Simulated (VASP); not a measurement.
SrCl2, a slab with vacuum:

```
Sr Cl
1.0
     4.43157    0.00000    0.00000
    -2.21578    3.83785    0.00000
     0.00000    0.00000   30.64340
Sr Cl
1 2
Direct
  0.00000 0.00000 0.29370
  0.33333 0.66667 0.33915
  0.66667 0.33333 0.24826
```

Base run:

* Program: VASP 6.6.1
* Functional: LDA
* Potentials or basis: VASP PAW LDA potentials, release 64 (Sr_sv, Cl)
* Cutoff: 520 eV
* k mesh: 6 × 6 × 1
* Occupations: gaussian, width 0.01 eV
* Spin: no spin polarisation

Its results: band gap on the k mesh 5.52 eV, indirect (least direct gap 5.62 eV); largest force 0.297 eV/Å.

Problem. The run is repeated on the same cell with these changes: functional from LDA to r2SCAN; potentials or basis from VASP PAW LDA potentials, release 64 (Sr_sv, Cl) to VASP PAW PBE potentials, release 64 (Sr_sv, Cl). What comes out?

Solution. Band gap on the k mesh 6.62 eV, indirect (least direct gap 6.70 eV); largest force 0.015 eV/Å.

Caveats: the PAW data sets were made with another functional, which shifts forces and pressure a little (some runs).

A k mesh can miss the band edges.

Wall time of the runs with 3 atoms in the input: LDA single point, 83 s; r2SCAN single point, 6.1 min. They ran on one MPI rank of Intel Xeon 6975P-C (Granite Rapids). Launch command: `mpirun -np 1 vasp_std > vasp.out`. This isn't a like-for-like benchmark. The hosts were shared with other jobs.
